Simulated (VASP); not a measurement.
Crystal: SnTe.

```
CELL_PARAMETERS angstrom
0.00000 3.18397 3.18397
3.18397 0.00000 3.18397
3.18397 3.18397 0.00000
ATOMIC_POSITIONS crystal
Sn 0.00000 0.00000 0.00000
Te 0.25000 0.25000 0.25000
```

| Quantity | Value |
| --- | --- |
| Program | VASP 6.6.1 |
| Task | relaxation of cell and atoms |
| Functional | PBEsol |
| Potentials or basis | VASP PAW PBE potentials, release 64 (Sn_d, Te) |
| Cutoff | 500 eV |
| k mesh | 6 × 6 × 6 |
| Occupations | fermi-dirac, width 0.03 eV |
| Spin | no spin polarisation |

At the start: pressure 15.9 GPa; volume 32.28 Å³/atom.

**Question.** Where does the relaxation end?

**Answer.** Over 4 steps the energy falls by 463.3 meV/atom and the volume is 44.50 Å³/atom (+37.9 %); space group F-43m (No. 216, to 0.1 Å) before and after.

The path:
```
step  energy change (eV)  largest force (eV/Å)  pressure (GPa)  volume (Å³)
   1              0.0000                0.0000           15.88        64.56
   2             -0.8411                0.0000           -2.45        99.31
   3             -0.9262                0.0000            0.21        88.23
   4             -0.9267                0.0000           -0.01        89.00
```

Final structure:
```
Sn Te
1.0
     0.00000    3.54368    3.54368
     3.54368    0.00000    3.54368
     3.54368    3.54368    0.00000
Sn Te
1 1
Cartesian
  3.5437 0.0000 3.5437
  1.7718 1.7718 1.7718
```

Caveat: the volume moved by over 15 % at a fixed basis, so the end points are rough; the structure was generated, so it needn't be the stable form of SnTe; the PAW data sets were made with another functional, which shifts forces and pressure a little.

Run time: the PBEsol cell relaxation behind this (2 atoms in its input) needed 58 s (wall time) on one MPI rank of Intel Xeon 8481C. Command: `mpirun -np 1 vasp_std > vasp.out`. The host was shared, so the time is rough.
